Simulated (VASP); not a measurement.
# DyMgF (Pmmn) in VASP: notebook, part 2 of 3

VASP 6.6.1. Earlier steps stand in the parts before.

### 3 Single point, PBE

This run uses another cell than the first one, of 20.59 Å³/atom.

The input, INCAR:

```
PREC     = Accurate       # precision mode
ENCUT    = 600            # plane-wave cutoff, eV
EDIFF    = 1E-6           # SCF threshold, eV
ISMEAR   = 0              # smearing method
SIGMA    = 0.1            # smearing width, eV
LREAL    = F              # projectors in reciprocal space
LASPH    = T              # aspherical terms in the spheres
NELM     = 200            # most SCF steps
ALGO     = Normal         # electronic algorithm
ISIF     = 2              # what is computed and relaxed
LWAVE    = F              # write WAVECAR
LCHARG   = F              # write CHGCAR
GGA      = PE             # functional
NBANDS   = 27             # bands
GGA_COMPAT= F            
LMAXMIX  = 6              # l up to which the mixer works
```

The input, KPOINTS:

```
Automatic mesh
0
Gamma
  6 4 4
```

The input, POSCAR:

```
DyMgF
1.0
    3.2883836929      0.0000000000      0.0000000000
    0.0000000000      5.8279722035      0.0000000000
    0.0000000000      0.0000000000      6.4448832450
Dy Mg F
2 2 2
Direct
    0.0000000000      0.0000000000      0.9120972696
    0.5000000000      0.5000000000      0.0879027304
    0.0000000000      0.5000000000      0.6488859574
    0.5000000000      0.0000000000      0.3511140426
    0.0000000000      0.0000000000      0.5479856989
    0.5000000000      0.5000000000      0.4520143011
```

Potentials or basis: VASP PAW PBE potentials, release 64 (Dy_3, Mg, F), 4f in core.

Launch:

```console
$ cat potpaw_PBE.64/Dy_3/POTCAR potpaw_PBE.64/Mg/POTCAR potpaw_PBE.64/F/POTCAR > POTCAR
$ mpirun -np 1 vasp_std > vasp.out
```

OUTCAR:

```text
PREC = Accurate
   ENCUT = 600
   EDIFF = 1E-6
   ISMEAR = 0
   LREAL = F
   LASPH = T
   NELM = 200
   ISIF = 2
   GGA = PE

 ion  position               nearest neighbor table
   1  0.000  0.000  0.912-   5 2.35   4 3.27   4 3.27   3 3.37   3 3.37   2 3.53   2 3.53   2 3.53
                             2 3.53
   2  0.500  0.500  0.088-   6 2.35   3 3.27   3 3.27   4 3.37   4 3.37   1 3.53   1 3.53   1 3.53
                             1 3.53
   3  0.000  0.500  0.649-   6 2.08   6 2.08   2 3.27   2 3.27   1 3.37   1 3.37
   4  0.500  0.000  0.351-   5 2.08   5 2.08   1 3.27   1 3.27   2 3.37   2 3.37
   5  0.000  0.000  0.548-   4 2.08   4 2.08   1 2.35
   6  0.500  0.500  0.452-   3 2.08   3 2.08   2 2.35

  LATTYP: Found a simple orthorhombic cell.
 ALAT       =     3.2883836929
 B/A-ratio  =     1.7722908115
 C/A-ratio  =     1.9598939318

  Lattice vectors:

 A1 = (   3.2883836929,   0.0000000000,   0.0000000000)
 A2 = (   0.0000000000,   5.8279722035,   0.0000000000)
 A3 = (   0.0000000000,   0.0000000000,   6.4448832450)

Analysis of symmetry for initial positions (statically):
=====================================================================
 Subroutine PRICEL returns:
 Original cell was already a primitive cell.

 Routine SETGRP: Setting up the symmetry group for a
 simple orthorhombic supercell.

 Subroutine GETGRP returns: Found  8 space group operations
 (whereof  4 operations were pure point group operations)
 out of a pool of  8 trial point group operations.

The static configuration has the point symmetry C_2v.
 The point group associated with its full space group is D_2h.

Analysis of symmetry for dynamics (positions and initial velocities):
=====================================================================
 Subroutine PRICEL returns:
 Original cell was already a primitive cell.

 Routine SETGRP: Setting up the symmetry group for a
 simple orthorhombic supercell.

 Subroutine GETGRP returns: Found  8 space group operations
 (whereof  4 operations were pure point group operations)
 out of a pool of  8 trial point group operations.

The dynamic configuration has the point symmetry C_2v.
 The point group associated with its full space group is D_2h.

 Subroutine INISYM returns: Found  8 space group operations
 (whereof  4 operations are pure point group operations),
 and found     1 'primitive' translations

----------------------------------------------------------------------------------------

                                     Primitive cell

  volume of cell :     123.5137

  direct lattice vectors                    reciprocal lattice vectors
     3.288383693  0.000000000  0.000000000     0.304100766  0.000000000  0.000000000
     0.000000000  5.827972203  0.000000000     0.000000000  0.171586268  0.000000000
     0.000000000  0.000000000  6.444883245     0.000000000  0.000000000  0.155161849

  length of vectors
     3.288383693  5.827972203  6.444883245     0.304100766  0.171586268  0.155161849

  position of ions in fractional coordinates (direct lattice)
     0.000000000  0.000000000  0.912097270
     0.500000000  0.500000000  0.087902730
     0.000000000  0.500000000  0.648885957
     0.500000000  0.000000000  0.351114043
     0.000000000  0.000000000  0.547985699
     0.500000000  0.500000000  0.452014301

  ion indices of the primitive-cell ions
[... 30 lines left out ...]
 ===========================================

 Found     36 irreducible k-points:

 Following reciprocal coordinates:
            Coordinates               Weight
  0.000000  0.000000  0.000000      1.000000
  0.166667  0.000000  0.000000      2.000000
  0.333333  0.000000  0.000000      2.000000
  0.500000  0.000000  0.000000      1.000000
  0.000000  0.250000  0.000000      2.000000
  0.166667  0.250000  0.000000      4.000000
[... 16 lines left out ...]
  0.333333  0.500000  0.250000      4.000000
  0.500000  0.500000  0.250000      2.000000
 [... further k-points ...]
   k-points           NKPTS =     36   k-points in BZ     NKDIM =     36   number of bands    NBANDS=     27
   number of dos      NEDOS =    301   number of ions     NIONS =      6
   total plane-waves  NPLWV =  72576
   dimension x,y,z NGX =    28 NGY =   48 NGZ =   54
   dimension x,y,z NGXF=    56 NGYF=   96 NGZF=  108
   ions per type =               2   2   2
   NGX,Y,Z   is equivalent  to a cutoff of  14.16, 13.69, 13.93 a.u.
   NGXF,Y,Z  is equivalent  to a cutoff of  28.31, 27.38, 27.86 a.u.
 SYSTEM =  unknown system
   PREC   = accura    normal or accurate (medium, high low for compatibility)
   ISTART =      0    job   : 0-new  1-cont  2-samecut
   ICHARG =      2    charge: 1-file 2-atom 10-const
   ISPIN  =      1    spin polarized calculation?
   LNONCOLLINEAR =      F non collinear calculations
   LSORBIT =      F    spin-orbit coupling
   LASPH  =      T    aspherical Exc in radial PAW
   ENCUT  =  600.0 eV  44.10 Ry    6.64 a.u.   6.57 11.64 12.87*2*pi/ulx,y,z
   NELM   =    200;   NELMIN=  2; NELMDL= -5     # of ELM steps
   EDIFF  = 0.1E-05   stopping-criterion for ELM
   LREAL  =      F    real-space projection
[... 7 lines left out ...]
   TEBEG  =    0.0;   TEEND  =   0.0 temperature during run
   PSTRESS=    0.0 pullay stress
   NELECT =      36.0000    total number of electrons
   NUPDOWN=      -1.0000    fix difference up-down
   EMIN   =  10.00;   EMAX   =-10.00  energy-range for DOS
   EFERMI =   0.00;   METHOD = LEGACY
   ISMEAR =     0;   SIGMA  =   0.10  broadening in eV -4-tet -1-fermi 0-gaus
   EFERMI_NEDOS =   21; number of points for ismear=-14 and -15
   IALGO  =     38    algorithm
   IMIX   =      4    mixing-type and parameters
     AMIX     =   0.40;   BMIX     =  1.00
     AMIX_MAG =   1.60;   BMIX_MAG =  1.00
  volume/ion in A,a.u.               =      20.59       138.92
  Fermi-wavevector in a.u.,A,eV,Ry     =   1.085435  2.051176 16.029977  1.178170
  Thomas-Fermi vector in A             =   2.221549
   LORBIT       =      0    0 simple, 1 ext, 2 COOP (PROOUT), +10 PAW based schemes
   GGA     = PE    functional components
   LHFCALC =     F    Hartree Fock is set to
   AEXX    =    0.0000 exact exchange contribution
   IVDW    =     0    specifies the selected vdW correction
   LEPSILON=     F    determine dielectric tensor
   LRPA    =     F    only Hartree local field effects (RPA)
 non-spin polarized calculation
 Gauss-broadening in eV      SIGMA  =   0.10
  energy-cutoff  :      600.00
  volume of cell :      123.51
 maximum number of plane-waves:      4175
 NGX is ok and might be reduce to    28
   NGX = 13   NGY = 23   NGZ = 25

 number of electron      35.9999998 magnetization

 Free energy of the ion-electron system (eV)
  ---------------------------------------------------
  ext. energy  EPLUGINS =         0.00000000
  ---------------------------------------------------
  free energy    TOTEN  =       -24.93371885 eV

  energy without entropy =      -24.91244232  energy(sigma->0) =      -24.92308058

 E-fermi :   3.5934     XC(G=0):  -9.3779

 val. band max:        3.5921974568   @ k =   0.1667   0.0000   0.5000
 cond. band min:       3.6030358141   @ k =   0.3333   0.2500   0.0000
 fundamental gap:      0.0108383574
 Fermi energy:         3.5934179682

 k-point     1 :       0.0000    0.0000    0.0000
  band No.  band energies     occupation
      1     -22.7228      2.00000
      2     -22.6280      2.00000
      3     -20.0711      2.00000
      4     -19.8164      2.00000
      5     -19.8144      2.00000
      6     -19.6319      2.00000
[... 709 lines left out ...]
     26       6.8604      0.00000
     27       9.1310      0.00000

 [... further k-points ...]

------------------------ aborting loop because EDIFF is reached ----------------------------------------

  FORCE on cell =-STRESS in cart. coord.  units (eV):
  Direction    XX          YY          ZZ          XY          YZ          ZX
  --------------------------------------------------------------------------------------
  -------------------------------------------------------------------------------------
  Total       -0.2196973      0.4766839      2.4207565      0.0000000      0.0000000      0.0000000
  in kB       -2.8498384      6.1833816     31.4012315      0.0000000      0.0000000      0.0000000
  external PRESSURE =      11.5782582 kB  Pullay stress =       0.0000000 kB

 VOLUME and BASIS-vectors are now :
 -----------------------------------------------------------------------------
  energy-cutoff  :      600.00
  volume of cell :      123.51
      direct lattice vectors                 reciprocal lattice vectors
     3.288383693  0.000000000  0.000000000     0.304100766  0.000000000  0.000000000
     0.000000000  5.827972203  0.000000000     0.000000000  0.171586268  0.000000000
     0.000000000  0.000000000  6.444883245     0.000000000  0.000000000  0.155161849

 POSITION                                       TOTAL-FORCE (eV/Angst)
 -----------------------------------------------------------------------------------
      0.00000      0.00000      5.87836         0.000000      0.000000     -0.004538
      1.64419      2.91399      0.56652         0.000000      0.000000      0.004538
      0.00000      2.91399      4.18199         0.000000      0.000000     -0.005656
      1.64419      0.00000      2.26289         0.000000      0.000000      0.005656
      0.00000      0.00000      3.53170         0.000000      0.000000     -0.028833
      1.64419      2.91399      2.91318         0.000000      0.000000      0.028833
 -----------------------------------------------------------------------------------
    total drift:                                0.000000      0.000000      0.000000

  FREE ENERGIE OF THE ION-ELECTRON SYSTEM (eV)
  ---------------------------------------------------
  free  energy   TOTEN  =       -24.9337188473 eV

  energy  without entropy=      -24.9124423162  energy(sigma->0) =      -24.92308058
```

Run time: 1.8 min. Hardware: 1 thread of Intel Xeon Platinum 8488C (Sapphire Rapids), shared host; peak memory 0.34 GiB.

What came out:

* Free energy: -24.9337 eV
* Pressure: 1.2 GPa
* Largest force: 0.029 eV/Å
* Band gap on the k mesh: zero (bands 18 and 19 overlap by 0.32 eV)

Forces in eV/Å, atoms in the order of the input:
```
Dy   0.000  0.000 -0.005
Dy   0.000  0.000  0.005
Mg   0.000  0.000 -0.006
Mg   0.000  0.000  0.006
F    0.000  0.000 -0.029
F    0.000  0.000  0.029
```

Caveat: spin-orbit coupling is left out, which moves the levels of the heavy elements; the 4f electrons are frozen in the core, so they carry no moment and show no levels; the run has no spin polarisation.

### 4 Single point, PBE

This run uses another cell than the first one, of 20.74 Å³/atom.

The input, INCAR:

```
ALGO = Normal ; EDIFF = 1E-6
ENCUT = 600 ; GGA = PE
GGA_COMPAT = False ; ISIF = 2
ISMEAR = 0 ; LASPH = True
LCHARG = False ; LMAXMIX = 6
LREAL = False ; LWAVE = False
NBANDS = 27 ; NELM = 200
PREC = Accurate ; SIGMA = 0.1
```

The input, KPOINTS:

```
k-points
0
Gamma
  6 4 4
```

The input, POSCAR:

```
DyMgF
1.0
    3.2452207863      0.0000000000      0.0000000000
    0.0000000000      5.8099041550      0.0000000000
    0.0000000000      0.0000000000      6.6014451260
Dy Mg F
2 2 2
Direct
    0.0000000000      0.0000000000      0.9107831599
    0.5000000000      0.5000000000      0.0892168401
    0.0000000000      0.5000000000      0.6522068206
    0.5000000000      0.0000000000      0.3477931794
    0.0000000000      0.0000000000      0.5482186729
    0.5000000000      0.5000000000      0.4517813271
```

Potentials or basis: VASP PAW PBE potentials, release 64 (Dy_3, Mg, F), 4f in core.

Launch:

```console
$ cat potpaw_PBE.64/Dy_3/POTCAR potpaw_PBE.64/Mg/POTCAR potpaw_PBE.64/F/POTCAR > POTCAR
$ mpirun -np 1 vasp_std > vasp.out
```

OUTCAR:

```text
EDIFF = 1E-6
   ENCUT = 600
   GGA = PE
   ISIF = 2
   ISMEAR = 0
   LASPH = True
   LREAL = False
   NELM = 200
   PREC = Accurate

 ion  position               nearest neighbor table
   1  0.000  0.000  0.911-   5 2.39   4 3.31   4 3.31   3 3.37   3 3.37   2 3.53   2 3.53   2 3.53
                             2 3.53
   2  0.500  0.500  0.089-   6 2.39   3 3.31   3 3.31   4 3.37   4 3.37   1 3.53   1 3.53   1 3.53
                             1 3.53
   3  0.000  0.500  0.652-   6 2.09   6 2.09   2 3.31   2 3.31   1 3.37   1 3.37
   4  0.500  0.000  0.348-   5 2.09   5 2.09   1 3.31   1 3.31   2 3.37   2 3.37
   5  0.000  0.000  0.548-   4 2.09   4 2.09   1 2.39
   6  0.500  0.500  0.452-   3 2.09   3 2.09   2 2.39

  LATTYP: Found a simple orthorhombic cell.
 ALAT       =     3.2452207863
 B/A-ratio  =     1.7902954953
 C/A-ratio  =     2.0342052392

  Lattice vectors:

 A1 = (   3.2452207863,   0.0000000000,   0.0000000000)
 A2 = (   0.0000000000,   5.8099041550,   0.0000000000)
 A3 = (   0.0000000000,   0.0000000000,   6.6014451260)

Analysis of symmetry for initial positions (statically):
[... 186 lines left out ...]
 val. band max:        3.4532053742   @ k =   0.0000   0.0000   0.5000
 cond. band min:       3.5233756070   @ k =   0.3333   0.2500   0.0000
 fundamental gap:      0.0701702329
 Fermi energy:         3.5192446632

 k-point     1 :       0.0000    0.0000    0.0000
  band No.  band energies     occupation
      1     -22.6101      2.00000
      2     -22.5103      2.00000
      3     -20.1540      2.00000
      4     -19.9172      2.00000
      5     -19.9084      2.00000
      6     -19.6797      2.00000
[... 709 lines left out ...]
     26       6.7717      0.00000
     27       8.9538      0.00000

 [... further k-points ...]

------------------------ aborting loop because EDIFF is reached ----------------------------------------

  FORCE on cell =-STRESS in cart. coord.  units (eV):
  Direction    XX          YY          ZZ          XY          YZ          ZX
  --------------------------------------------------------------------------------------
  -------------------------------------------------------------------------------------
  Total        0.0022619      0.1755281      0.2095270      0.0000000      0.0000000      0.0000000
  in kB        0.0291165      2.2594620      2.6971074      0.0000000      0.0000000      0.0000000
  external PRESSURE =       1.6618953 kB  Pullay stress =       0.0000000 kB

 VOLUME and BASIS-vectors are now :
 -----------------------------------------------------------------------------
  energy-cutoff  :      600.00
  volume of cell :      124.47
      direct lattice vectors                 reciprocal lattice vectors
     3.245220786  0.000000000  0.000000000     0.308145444  0.000000000  0.000000000
     0.000000000  5.809904155  0.000000000     0.000000000  0.172119879  0.000000000
     0.000000000  0.000000000  6.601445126     0.000000000  0.000000000  0.151481983

 POSITION                                       TOTAL-FORCE (eV/Angst)
 -----------------------------------------------------------------------------------
      0.00000      0.00000      6.01249         0.000000      0.000000     -0.006477
      1.62261      2.90495      0.58896         0.000000      0.000000      0.006477
      0.00000      2.90495      4.30551         0.000000      0.000000     -0.045408
      1.62261      0.00000      2.29594         0.000000      0.000000      0.045408
      0.00000      0.00000      3.61904         0.000000      0.000000     -0.033893
      1.62261      2.90495      2.98241         0.000000      0.000000      0.033893
 -----------------------------------------------------------------------------------
    total drift:                                0.000000      0.000000      0.000000

  FREE ENERGIE OF THE ION-ELECTRON SYSTEM (eV)
  ---------------------------------------------------
  free  energy   TOTEN  =       -24.9656256331 eV

  energy  without entropy=      -24.9462389620  energy(sigma->0) =      -24.95593230
```

OSZICAR:

```text
N       E                     dE             d eps       ncg     rms          rms(c)
DAV:   1     0.273844652589E+03    0.27384E+03   -0.16954E+04  1944   0.133E+03
DAV:   2     0.176535320966E+02   -0.25619E+03   -0.24488E+03  2008   0.388E+02
DAV:   3    -0.249722158902E+02   -0.42626E+02   -0.41644E+02  2848   0.110E+02
DAV:   4    -0.268530523520E+02   -0.18808E+01   -0.18672E+01  2442   0.232E+01
DAV:   5    -0.269046560680E+02   -0.51604E-01   -0.51561E-01  2584   0.419E+00    0.277E+01
DAV:   6    -0.251348232332E+02    0.17698E+01   -0.64030E+00  2209   0.120E+01    0.152E+01
DAV:   7    -0.249793727124E+02    0.15545E+00   -0.82276E-01  2674   0.467E+00    0.386E+00
DAV:   8    -0.249660194968E+02    0.13353E-01   -0.90005E-02  2376   0.186E+00    0.881E-01
DAV:   9    -0.249654978100E+02    0.52169E-03   -0.15397E-02  2637   0.705E-01    0.246E-01
DAV:  10    -0.249656121613E+02   -0.11435E-03   -0.23494E-03  2599   0.313E-01    0.128E-01
DAV:  11    -0.249656176749E+02   -0.55136E-05   -0.35167E-04  2176   0.120E-01    0.222E-02
DAV:  12    -0.249656258115E+02   -0.81367E-05   -0.28127E-05  2753   0.363E-02    0.122E-02
DAV:  13    -0.249656256331E+02    0.17846E-06   -0.54427E-06  2080   0.151E-02
   1 F= -.24965626E+02 E0= -.24955932E+02  d E =-.193867E-01
```

stdout:

```text
POSCAR found type information on POSCAR DyMgF
 POSCAR found :  3 types and       6 ions
 scaLAPACK will be used
 LDA part: xc-table for (Slater+PW92), standard interpolation
 POSCAR, INCAR and KPOINTS ok, starting setup
 FFT: planning ... GRIDC
 FFT: planning ... GRID_SOFT
 FFT: planning ... GRID
 WAVECAR not read
 entering main loop
```

Run time: 1.9 min. Hardware: 1 thread of Intel Xeon Platinum 8488C (Sapphire Rapids), shared host; peak memory 0.34 GiB.

Results:

| Property | Result |
| --- | --- |
| Free energy | -24.9656 eV |
| Pressure | 0.2 GPa |
| Largest force | 0.045 eV/Å |
| Band gap on the k mesh | zero (bands 18 and 19 overlap by 0.31 eV) |

Forces in eV/Å, atoms in the order of the input:
```
Dy   0.000  0.000 -0.006
Dy   0.000  0.000  0.006
Mg   0.000  0.000 -0.045
Mg   0.000  0.000  0.045
F    0.000  0.000 -0.034
F    0.000  0.000  0.034
```

Caveat: spin-orbit coupling is left out, which moves the levels of the heavy elements; the 4f electrons are frozen in the core, so they carry no moment and show no levels; the run has no spin polarisation. Spin polarisation is off, so any magnetic state and its effect on volume and gap are missing.

(Continued in part 3 of 3.)

The gap in the log of VASP goes by the Fermi energy; the results here count the filled bands.